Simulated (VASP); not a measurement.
# InSb (R3m) in VASP: further runs

Aim: see how the results for InSb move with the level of theory and the settings. Levels: PBE, r2SCAN, HSE06. Tasks: single point.

Everything below comes from runs of VASP 6.6.1. Logs are shortened: lines on timing, memory, paths and dates and some standing lists are left out, and cuts for length are marked.

## (1) The cell of the first run

The structure is trigonal, space group R3m (No. 160). The conventional cell has a = 4.545 Å, b = 4.545 Å, c = 11.486 Å, α = 90.00°, β = 90.00°, γ = 120.00°. Within 3.7 Å of In (site symmetry 3m) lie 4 Sb at 2.81 to 2.83 Å. Within 3.7 Å of Sb (site symmetry 3m) lie 4 In at 2.81 to 2.83 Å.

## (2) Single point, PBE (epitaxial 111 strain -2.0%)

INCAR

```
ALGO = Normal
EDIFF = 1E-6
ENCUT = 500
GGA = PE
GGA_COMPAT = False
ISIF = 2
ISMEAR = -1
LASPH = True
LCHARG = True
LELF = True
LREAL = False
LVHAR = True
LWAVE = False
NBANDS = 16
NELM = 120
PREC = Accurate
SIGMA = 0.02
```

KPOINTS

```
k-points
0
Gamma
  6 6 6
```

POSCAR

```
InSb
1.0
    0.0679405161      3.2818632733      3.2818632733
    3.2818632733      0.0679405161      3.2818632733
    3.2818632733      3.2818632733      0.0679405161
In Sb
1 1
Direct
    0.0016855802      0.0016855802      0.0016855802
    0.2483144198      0.2483144198      0.2483144198
```

Potentials or basis: VASP PAW PBE potentials, release 64 (In_d, Sb).

Command:

```
$ cat potpaw_PBE.64/In_d/POTCAR potpaw_PBE.64/Sb/POTCAR > POTCAR
$ mpirun -np 1 vasp_std > vasp.out
```

OUTCAR:

```text
EDIFF = 1E-6
   ENCUT = 500
   GGA = PE
   ISIF = 2
   ISMEAR = -1
   LASPH = True
   LREAL = False
   NELM = 120
   PREC = Accurate

 ion  position               nearest neighbor table
   1  0.002  0.002  0.002-   2 2.81   2 2.81   2 2.81   2 2.83
   2  0.248  0.248  0.248-   1 2.81   1 2.81   1 2.81   1 2.83

  LATTYP: Found a trigonal (rhomboedric) cell.
 ALAT       =     4.6417527943
 COS(alpha) =     0.5205902585

  Lattice vectors:

 A1 = (   0.0679405161,   3.2818632733,   3.2818632733)
 A2 = (   3.2818632733,   0.0679405161,   3.2818632733)
 A3 = (   3.2818632733,   3.2818632733,   0.0679405161)

Analysis of symmetry for initial positions (statically):
=====================================================================
 Subroutine PRICEL returns:
 Original cell was already a primitive cell.

 Routine SETGRP: Setting up the symmetry group for a
 trigonal (rhombohedral) supercell.

 Subroutine GETGRP returns: Found  6 space group operations
 (whereof  6 operations were pure point group operations)
 out of a pool of 12 trial point group operations.

The static configuration has the point symmetry C_3v.

Analysis of symmetry for dynamics (positions and initial velocities):
=====================================================================
 Subroutine PRICEL returns:
 Original cell was already a primitive cell.

 Routine SETGRP: Setting up the symmetry group for a
 trigonal (rhombohedral) supercell.

 Subroutine GETGRP returns: Found  6 space group operations
 (whereof  6 operations were pure point group operations)
 out of a pool of 12 trial point group operations.

The dynamic configuration has the point symmetry C_3v.

 Subroutine INISYM returns: Found  6 space group operations
 (whereof  6 operations are pure point group operations),
 and found     1 'primitive' translations

----------------------------------------------------------------------------------------

                                     Primitive cell

  volume of cell :      68.5005

  direct lattice vectors                    reciprocal lattice vectors
     0.067940516  3.281863273  3.281863273    -0.157166948  0.153979298  0.153979298
     3.281863273  0.067940516  3.281863273     0.153979298 -0.157166948  0.153979298
     3.281863273  3.281863273  0.067940516     0.153979298  0.153979298 -0.157166948

  length of vectors
     4.641752794  4.641752794  4.641752794     0.268552970  0.268552970  0.268552970

  position of ions in fractional coordinates (direct lattice)
     0.001685580  0.001685580  0.001685580
     0.248314420  0.248314420  0.248314420

  ion indices of the primitive-cell ions
   primitive index   ion index
                 1           1
                 2           2

----------------------------------------------------------------------------------------

 KPOINTS: k-points

Automatic generation of k-mesh.
 Grid dimensions read from file:
 generate k-points for:    6    6    6

 Generating k-lattice:

  Cartesian coordinates                     Fractional coordinates (reciprocal lattice)
    -0.026194491  0.025663216  0.025663216     0.166666667 -0.000000000 -0.000000000
     0.025663216 -0.026194491  0.025663216    -0.000000000  0.166666667 -0.000000000
     0.025663216  0.025663216 -0.026194491    -0.000000000 -0.000000000  0.166666667

  Length of vectors
     0.044758828  0.044758828  0.044758828

  Shift w.r.t. Gamma in fractional coordinates (k-lattice)
     0.000000000  0.000000000  0.000000000

 Subroutine IBZKPT returns following result:
 ===========================================

 Found     32 irreducible k-points:

 Following reciprocal coordinates:
            Coordinates               Weight
  0.000000  0.000000  0.000000      1.000000
  0.166667 -0.000000 -0.000000      6.000000
  0.333333  0.000000  0.000000      6.000000
  0.500000 -0.000000 -0.000000      3.000000
  0.166667  0.166667 -0.000000      6.000000
  0.333333  0.166667 -0.000000     12.000000
[... 16 lines left out ...]
  0.500000  0.500000  0.166667      6.000000
[... 52 lines left out ...]
      4      -9.4812      2.00000
      5      -9.4780      2.00000
      6      -4.3166      2.00000
[... 8 lines left out ...]
     15      12.9654      0.00000
     16      14.3703      0.00000

 k-point     9 :      -0.1667    0.1667    0.0000
  band No.  band energies     occupation
      1      -9.5926      2.00000
      2      -9.5504      2.00000
      3      -9.5464      2.00000
      4      -9.4825      2.00000
      5      -9.4776      2.00000
      6      -4.9868      2.00000
[... 8 lines left out ...]
     15      12.9339      0.00000
     16      13.3363      0.00000
[... 172 lines left out ...]
 k-point    19 :       0.3333    0.3333    0.1667
  band No.  band energies     occupation
      1      -9.5990      2.00000
      2      -9.5430      2.00000
      3      -9.5429      2.00000
      4      -9.4857      2.00000
      5      -9.4762      2.00000
      6      -4.8148      2.00000
[... 8 lines left out ...]
     15      13.4205      0.00000
     16      13.7425      0.00000

 k-point    20 :       0.5000    0.3333    0.1667
  band No.  band energies     occupation
      1      -9.6151      2.00000
      2      -9.5379      2.00000
      3      -9.5314      2.00000
      4      -9.4875      2.00000
      5      -9.4760      2.00000
      6      -4.2560      2.00000
[... 8 lines left out ...]
     15      13.7424      0.00000
     16      15.1100      0.00000

 k-point    21 :      -0.3333    0.3333    0.1667
  band No.  band energies     occupation
      1      -9.6229      2.00000
      2      -9.5366      2.00000
      3      -9.5268      2.00000
      4      -9.4862      2.00000
      5      -9.4770      2.00000
      6      -3.8339      2.00000
[... 8 lines left out ...]
     15      14.7843      0.00000
     16      15.1414      0.00000

 k-point    22 :      -0.1667    0.3333    0.1667
  band No.  band energies     occupation
      1      -9.6188      2.00000
      2      -9.5374      2.00000
      3      -9.5310      2.00000
      4      -9.4877      2.00000
      5      -9.4751      2.00000
      6      -4.2056      2.00000
[... 8 lines left out ...]
     15      13.9780      0.00000
     16      15.2966      0.00000

 k-point    23 :       0.5000    0.5000    0.1667
  band No.  band energies     occupation
      1      -9.6287      2.00000
      2      -9.5264      2.00000
      3      -9.5254      2.00000
      4      -9.4933      2.00000
      5      -9.4733      2.00000
      6      -3.9157      2.00000
[... 8 lines left out ...]
     15      14.5316      0.00000
     16      15.0598      0.00000

 k-point    24 :      -0.3333    0.5000    0.1667
  band No.  band energies     occupation
      1      -9.6307      2.00000
      2      -9.5304      2.00000
      3      -9.5208      2.00000
      4      -9.4915      2.00000
      5      -9.4747      2.00000
      6      -3.6567      2.00000
[... 8 lines left out ...]
     15      14.6998      0.00000
     16      15.4995      0.00000

 [... further k-points ...]

------------------------ aborting loop because EDIFF is reached ----------------------------------------

  FORCE on cell =-STRESS in cart. coord.  units (eV):
  Direction    XX          YY          ZZ          XY          YZ          ZX
  --------------------------------------------------------------------------------------
  -------------------------------------------------------------------------------------
  Total        1.1928204      1.1928204      1.1928204     -0.2515353     -0.2515353     -0.2515353
  in kB       27.8992192     27.8992192     27.8992192     -5.8832314     -5.8832314     -5.8832314
  external PRESSURE =      27.8992192 kB  Pullay stress =       0.0000000 kB

 VOLUME and BASIS-vectors are now :
 -----------------------------------------------------------------------------
  energy-cutoff  :      500.00
  volume of cell :       68.50
      direct lattice vectors                 reciprocal lattice vectors
     0.067940516  3.281863273  3.281863273    -0.157166948  0.153979298  0.153979298
     3.281863273  0.067940516  3.281863273     0.153979298 -0.157166948  0.153979298
     3.281863273  3.281863273  0.067940516     0.153979298  0.153979298 -0.157166948

 POSITION                                       TOTAL-FORCE (eV/Angst)
 -----------------------------------------------------------------------------------
      0.01118      0.01118      0.01118         0.015687      0.015687      0.015687
      1.64674      1.64674      1.64674        -0.015687     -0.015687     -0.015687
 -----------------------------------------------------------------------------------
    total drift:                               -0.000500     -0.000500     -0.000500

  FREE ENERGIE OF THE ION-ELECTRON SYSTEM (eV)
  ---------------------------------------------------
  free  energy   TOTEN  =        -6.8870662735 eV

  energy  without entropy=       -6.8868094129  energy(sigma->0) =       -6.88693784
```

Wall time 25 s (1 thread of Intel Xeon Platinum 8375C at 2.90GHz (Ice Lake), shared host); peak memory 0.21 GiB.

What came out:

| Quantity | Value |
| --- | --- |
| Free energy | -6.8871 eV |
| Pressure | 2.8 GPa |
| Largest force | 0.027 eV/Å |
| Band gap on the k mesh | zero (filled and empty bands touch) |

Forces in eV/Å, atoms in the order of the input:
```
In   0.016  0.016  0.016
Sb  -0.016 -0.016 -0.016
```

Levels at points of the mesh, in eV from the Fermi level:
```tsv
k point	band 7	band 8	band 9	band 10	band 11	band 12
(0.00, 0.00, 0.00)	-0.37	-0.19	0.00	0.00	2.75	2.96
(0.50, 0.00, 0.00)	-5.64	-1.18	-1.04	0.36	3.67	3.72
(0.50, 0.50, 0.00)	-5.96	-2.41	-2.22	1.13	1.41	7.96
(0.50, 0.50, 0.50)	-5.72	-0.95	-0.95	0.70	3.85	3.85
```

Caveat: the cell differs from its parent crystal (epitaxial 111 strain -2.0%); semilocal functionals underestimate gaps, and a narrow one can read as zero; spin-orbit coupling is left out, which moves the levels of the heavy elements.

## (3) Single point, r2SCAN (epitaxial 111 strain -1.0%)

POSCAR

```
InSb
1.0
    0.0327951302      3.2795130175      3.2795130175
    3.2795130175      0.0327951302      3.2795130175
    3.2795130175      3.2795130175      0.0327951302
In Sb
1 1
Direct
    0.0007748640      0.0007748640      0.0007748640
    0.2492251360      0.2492251360      0.2492251360
```

INCAR.step1

```
SYSTEM = InSb
PREC     = Accurate       ! precision mode
ENCUT    = 550            ! plane-wave cutoff, eV
ISMEAR   = -1             ! smearing method
SIGMA    = 0.02           ! smearing width, eV
LREAL    = .FALSE.        ! projectors in reciprocal space
LASPH    = .TRUE.         ! aspherical terms in the spheres
NELM     = 120            ! most SCF steps
NBANDS   = 16             ! bands
GGA      = PE             ! functional
ALGO     = Normal         ! electronic algorithm
EDIFF    = 1E-5           ! SCF threshold, eV
LWAVE    = .TRUE.         ! write WAVECAR
LCHARG   = .FALSE.        ! write CHGCAR
GGA_COMPAT= .FALSE.
```

INCAR.step2

```
SYSTEM = InSb
PREC     = Accurate       ! precision mode
ENCUT    = 550            ! plane-wave cutoff, eV
EDIFF    = 1E-6           ! SCF threshold, eV
ISMEAR   = -1             ! smearing method
SIGMA    = 0.02           ! smearing width, eV
LREAL    = .FALSE.        ! projectors in reciprocal space
LASPH    = .TRUE.         ! aspherical terms in the spheres
NELM     = 120            ! most SCF steps
ALGO     = Normal         ! electronic algorithm
ISIF     = 2              ! what is computed and relaxed
LWAVE    = .FALSE.        ! write WAVECAR
LCHARG   = .FALSE.        ! write CHGCAR
METAGGA  = R2SCAN         ! meta-GGA
LMIXTAU  = .TRUE.       
NBANDS   = 16             ! bands
ISTART   = 1            
GGA_COMPAT= .FALSE.
```

KPOINTS

```
regular mesh
0
G
  6 6 6
  0 0 0
```

Potentials or basis: VASP PAW PBE potentials, release 64 (In_d, Sb).

Command:

```
$ cat potpaw_PBE.64/In_d/POTCAR potpaw_PBE.64/Sb/POTCAR > POTCAR
$ cp INCAR.step1 INCAR
$ mpirun -np 1 vasp_std > vasp.out
$ cp INCAR.step2 INCAR
$ mpirun -np 1 vasp_std > vasp.out
```

It took 1.9 min on 1 thread of Intel Xeon Platinum 8375C at 2.90GHz (Ice Lake), shared host; peak memory 0.23 GiB.

Results (log left out):

```yaml
Free_energy: -48.7446 eV
Pressure: 0.6 GPa
Largest_force: 0.005 eV/Å
Band_gap_on_the_k_mesh: 0.07 eV
```

Forces on the atoms (eV/Å):
```
In   0.003  0.003  0.003
Sb  -0.003 -0.003 -0.003
```

Stress tensor (GPa, compression positive):
```
 0.62 -0.30 -0.30
-0.30  0.62 -0.30
-0.30 -0.30  0.62
```

Levels at points of the mesh, in eV from the valence-band top:
```csv
k point,band 5,band 6,band 7,band 8,band 9,band 10,band 11,band 12,band 13,band 14
"(0.00, 0.00, 0.00)",-15.00,-11.01,-0.11,0.00,0.00,0.07,3.11,3.22,3.22,6.13
"(0.50, 0.00, 0.00)",-15.00,-9.60,-5.70,-1.10,-1.04,0.71,4.03,4.05,6.42,8.71
"(0.50, 0.50, 0.00)",-14.99,-9.00,-6.01,-2.37,-2.27,1.47,1.62,8.54,8.56,9.28
"(0.50, 0.50, 0.50)",-15.00,-9.67,-5.73,-0.99,-0.99,0.88,4.11,4.11,6.50,8.62
```

Caveat: the cell differs from its parent crystal (epitaxial 111 strain -1.0%); semilocal functionals underestimate gaps, and a narrow one can read as zero; the PAW data sets were made with another functional, which shifts forces and pressure a little; spin-orbit coupling is left out, which moves the levels of the heavy elements.

## (4) Single point, HSE06 (epitaxial 111 strain -2.0%)

POSCAR

```
InSb
1.0
    0.0679405161      3.2818632733      3.2818632733
    3.2818632733      0.0679405161      3.2818632733
    3.2818632733      3.2818632733      0.0679405161
In Sb
1 1
Direct
    0.0016855802      0.0016855802      0.0016855802
    0.2483144198      0.2483144198      0.2483144198
```

INCAR.step1

```
SYSTEM = InSb
  PREC = Accurate
  ENCUT = 400
  EDIFF = 1E-5
  ISMEAR = -1
  SIGMA = 0.02
  LREAL = .FALSE.
  LASPH = .TRUE.
  NELM = 120
  ALGO = Normal
  ISIF = 2
  LWAVE = .TRUE.
  LCHARG = .FALSE.
  GGA = PE
  NBANDS = 16
  GGA_COMPAT = .FALSE.
```

INCAR.step2

```
SYSTEM = InSb
  PREC = Accurate
  ENCUT = 400
  EDIFF = 1E-6
  ISMEAR = -1
  SIGMA = 0.02
  LREAL = .FALSE.
  LASPH = .TRUE.
  NELM = 120
  ALGO = Normal
  ISIF = 2
  LWAVE = .FALSE.
  LCHARG = .FALSE.
  GGA = PE
  LHFCALC = .TRUE.
  HFSCREEN = 0.2079
  PRECFOCK = Normal
  ISTART = 1
  NBANDS = 16
  GGA_COMPAT = .FALSE.
```

KPOINTS

```
regular mesh
0
G
  4 4 4
  0 0 0
```

Command:

```
$ cat potpaw_PBE.64/In_d/POTCAR potpaw_PBE.64/Sb/POTCAR > POTCAR
$ cp INCAR.step1 INCAR
$ mpirun -np 1 vasp_std > vasp.out
$ cp INCAR.step2 INCAR
$ mpirun -np 1 vasp_std > vasp.out
```

It took 9.7 min on 1 thread of Intel Xeon Platinum 8375C at 2.90GHz (Ice Lake), shared host; peak memory 0.28 GiB.

Results (log left out):

- Free energy: -8.3282 eV
- Pressure: 0.8 GPa
- Largest force: 0.024 eV/Å
- Band gap on the k mesh: 0.41 eV

Forces in eV/Å, atoms in the order of the input:
```
In  -0.014 -0.014 -0.014
Sb   0.014  0.014  0.014
```

Stress tensor (GPa, compression positive):
```
 0.78 -0.66 -0.66
-0.66  0.78 -0.66
-0.66 -0.66  0.78
```

Levels at points of the mesh, in eV from the valence-band top:
```
           k point  band 7  band 8  band 9  band 10  band 11  band 12
(0.00, 0.00, 0.00)   -0.25    0.00    0.00     0.41     3.43     3.65
(0.50, 0.00, 0.00)   -6.09   -1.26   -1.12     1.00     4.38     4.43
(0.50, 0.50, 0.00)   -6.43   -2.60   -2.39     1.70     2.00     9.08
(0.50, 0.50, 0.50)   -6.17   -1.02   -1.02     1.37     4.57     4.57
```

Caveat: the k points lie up to 0.42 Å⁻¹ apart; the cell differs from its parent crystal (epitaxial 111 strain -2.0%); the PAW data sets were made with another functional, which shifts forces and pressure a little; spin-orbit coupling is left out, which moves the levels of the heavy elements.

## (5) Single point, HSE06 (epitaxial 111 strain +2.0%)

POSCAR

```
InSb
1.0
   -0.0699120305      3.2751912474      3.2751912474
    3.2751912474     -0.0699120305      3.2751912474
    3.2751912474      3.2751912474     -0.0699120305
In Sb
1 1
Direct
   -0.0017440912     -0.0017440912     -0.0017440912
    0.2517440912      0.2517440912      0.2517440912
```

INCAR.step1

```
PREC = Accurate ; ENCUT = 400
EDIFF = 1E-5 ; ISMEAR = -1
SIGMA = 0.02 ; LREAL = False
LASPH = True ; NELM = 120
ALGO = Normal ; ISIF = 2
LWAVE = True ; NBANDS = 16
GGA = PE ; GGA_COMPAT = False
```

INCAR.step2

```
PREC = Accurate ; ENCUT = 400
EDIFF = 1E-6 ; ISMEAR = -1
SIGMA = 0.02 ; LREAL = False
LASPH = True ; NELM = 120
ALGO = Normal ; ISIF = 2
LWAVE = False ; LCHARG = True
GGA = PE ; LHFCALC = True
HFSCREEN = 0.2079 ; PRECFOCK = Normal
LELF = True ; LVHAR = True
NBANDS = 16 ; ISTART = 1
GGA_COMPAT = False
```

KPOINTS

```
regular mesh
0
Gamma
  4 4 4
```

Command:

```
$ cat potpaw_PBE.64/In_d/POTCAR potpaw_PBE.64/Sb/POTCAR > POTCAR
$ cp INCAR.step1 INCAR
$ mpirun -np 1 vasp_std > vasp.out
$ cp INCAR.step2 INCAR
$ mpirun -np 1 vasp_std > vasp.out
```

Wall time 11 min (1 thread of Intel Xeon Platinum 8375C at 2.90GHz (Ice Lake), shared host); peak memory 0.27 GiB.

The run converged. Its results:

```yaml
Free_energy: -8.3196 eV
Pressure: -1.4 GPa
Largest_force: 0.013 eV/Å
Band_gap_on_the_k_mesh: 0.23 eV
```

Forces in eV/Å, atoms in the order of the input:
```
In  -0.008 -0.008 -0.008
Sb   0.008  0.008  0.008
```

Stress tensor (GPa, compression positive):
```
-1.40  0.47  0.47
 0.47 -1.40  0.47
 0.47  0.47 -1.40
```

Levels at points of the mesh, in eV from the valence-band top:
| k point | band 6 | band 7 | band 8 | band 9 | band 10 | band 11 | band 12 | band 13 |
| --- | --- | --- | --- | --- | --- | --- | --- | --- |
| (0.00, 0.00, 0.00) | -11.30 | -0.07 | -0.07 | 0.00 | 0.23 | 3.56 | 3.56 | 3.82 |
| (0.50, 0.00, 0.00) | -9.98 | -5.78 | -0.99 | -0.88 | 1.12 | 4.51 | 4.57 | 6.93 |
| (0.50, 0.50, 0.00) | -9.34 | -6.10 | -2.32 | -2.13 | 1.83 | 2.11 | 8.71 | 8.89 |
| (0.50, 0.50, 0.50) | -9.85 | -5.71 | -1.10 | -1.10 | 0.78 | 4.38 | 4.38 | 6.76 |

Caveat: the cell differs from its parent crystal (epitaxial 111 strain +2.0%); the PAW data sets were made with another functional, which shifts forces and pressure a little; spin-orbit coupling is left out, which moves the levels of the heavy elements.

## (6) The runs side by side

| level | cell | k mesh | cutoff (eV) | grid for exact exchange (PRECFOCK) | share of exact exchange | screening parameter | gap on the mesh (eV) | pressure (GPa) | largest force (eV/Å) |
| --- | --- | --- | --- | --- | --- | --- | --- | --- | --- |
| PBE | a = 4.642 Å, angles 58.6°, 2 atoms, epitaxial 111 strain -2.0% | 6 × 6 × 6 | 500 | - | - | - | none | 2.8 | 0.03 |
| r2SCAN | a = 4.638 Å, angles 59.3°, 2 atoms, epitaxial 111 strain -1.0% | 6 × 6 × 6 | 550 | - | - | - | 0.07 | 0.6 | 0.01 |
| HSE06 | a = 4.642 Å, angles 58.6°, 2 atoms, epitaxial 111 strain -2.0% | 4 × 4 × 4 | 400 | Normal | 0.25 | 0.2079 1/Å | 0.41 | 0.8 | 0.02 |
| HSE06 | a = 4.632 Å, angles 61.4°, 2 atoms, epitaxial 111 strain +2.0% | 4 × 4 × 4 | 400 | Normal | 0.25 | 0.2079 1/Å | 0.23 | -1.4 | 0.01 |

Alike in all rows: task single point; potentials or basis VASP PAW PBE potentials, release 64 (In_d, Sb); no spin polarisation; smearing fermi-dirac 0.02 eV.

Caveats: some runs use coarse meshes; spin-orbit coupling is left out, which moves the levels of the heavy elements; the PAW data sets were made with another functional, which shifts forces and pressure a little (at least some runs); semilocal functionals underestimate gaps, and a narrow one can read as zero (at least some runs).

Absolute energies hang on the potentials; compare differences alone.
